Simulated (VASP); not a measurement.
Here is a VASP 6.6.1 calculation.

The input INCAR:

```
SYSTEM = MgC2
PREC = Accurate
ENCUT = 600
EDIFF = 1E-7
ISMEAR = 0
SIGMA = 0.01
LREAL = .FALSE.
LASPH = .TRUE.
NELM = 120
ALGO = Normal
ISIF = 3
LWAVE = .FALSE.
LCHARG = .FALSE.
GGA = PE
IBRION = 2
NSW = 80
EDIFFG = -0.01
PSTRESS = 200.0
GGA_COMPAT = .FALSE.
NELMIN = 4
```

Contents of KPOINTS:

```
regular mesh
0
G
  8 8 5
  0 0 0
```

File POSCAR:

```
MgC2
1.0
    3.1000000000      0.0000000000      0.0000000000
   -1.5500000000      2.6846787517      0.0000000000
    0.0000000000      0.0000000000      4.9600000000
Mg C
1 2
Direct
    0.0000000000      0.0000000000      0.0000000000
    0.3333333333      0.6666666667      0.2500000000
    0.6666666667      0.3333333333      0.7500000000
```

Potentials or basis: VASP PAW PBE potentials, release 64 (Mg, C).

Run with:

```console
$ cat potpaw_PBE.64/Mg/POTCAR potpaw_PBE.64/C/POTCAR > POTCAR
$ mpirun -np 1 vasp_std > vasp.out
```

Task: Estimate the space group after relaxing (to 0.1 Å).

Result: P-3m1 (No. 164).

Task: Estimate the relaxed cell.

Result: a = 2.597 Å, b = 2.597 Å, c = 3.920 Å, α = 90.00°, β = 90.00°, γ = 120.00°.

The path:
| step | energy change (eV) | largest force (eV/Å) | pressure (GPa) | volume (Å³) |
| --- | --- | --- | --- | --- |
| 1 | 0.0000 | 1.1271 | 2.24 | 41.28 |
| 2 | 0.2757 | 3.6669 | 23.88 | 32.81 |
| 3 | 0.5126 | 4.7149 | 34.36 | 30.57 |
| 4 | 0.2850 | 5.7552 | 37.68 | 29.01 |
| 5 | -1.0473 | 10.4508 | 50.37 | 24.58 |
| 6 | -3.3444 | 7.6727 | 160.08 | 16.87 |
| 7 | -3.6212 | 9.7099 | 133.75 | 17.77 |
| 8 | -3.4781 | 8.4860 | 149.73 | 17.20 |
| 9 | -3.6760 | 6.3117 | 154.32 | 16.90 |
| 10 | -3.6984 | 4.3589 | 159.58 | 16.65 |
| 11 | -4.0247 | 4.0697 | 147.27 | 16.93 |
| 12 | -4.8832 | 3.2648 | 114.37 | 17.80 |
| 13 | -6.1274 | 1.9132 | 63.58 | 19.62 |
| 14 | -7.2016 | 0.0354 | 3.34 | 23.60 |
| 15 | -7.1648 | 0.1610 | 7.14 | 23.22 |
| 16 | -7.2728 | 0.2300 | 8.11 | 23.16 |
| 17 | -7.5325 | 0.3500 | 11.89 | 22.96 |
| 18 | -7.6829 | 0.9415 | 24.81 | 22.42 |
| 19 | -7.6909 | 0.8863 | 23.51 | 22.47 |
| 20 | -7.7290 | 0.3787 | 22.29 | 22.62 |
| 21 | -7.7526 | 0.0677 | 21.29 | 22.76 |
| 22 | -7.7533 | 0.0851 | 21.25 | 22.76 |
| 23 | -7.7649 | 0.0398 | 20.34 | 22.85 |
| 24 | -7.7752 | 0.0031 | 19.49 | 22.93 |
| 25 | -7.7746 | 0.0004 | 19.55 | 22.92 |
| 26 | -7.7726 | 0.0164 | 19.87 | 22.91 |
| 27 | -7.7718 | 0.0225 | 20.00 | 22.90 |
| 28 | -7.7718 | 0.0233 | 20.01 | 22.90 |
| 29 | -7.7716 | 0.0059 | 20.06 | 22.90 |

Caveat: the cell is relaxed towards a set pressure, so the run minimises the enthalpy, not the energy; the volume moved by over 15 % at a fixed basis, so the end points are rough.

Timing: the PBE cell relaxation behind this (3 atoms in its input) needed 3.6 min on one MPI rank of Intel Xeon 8481C. The host was shared, so the time is rough.
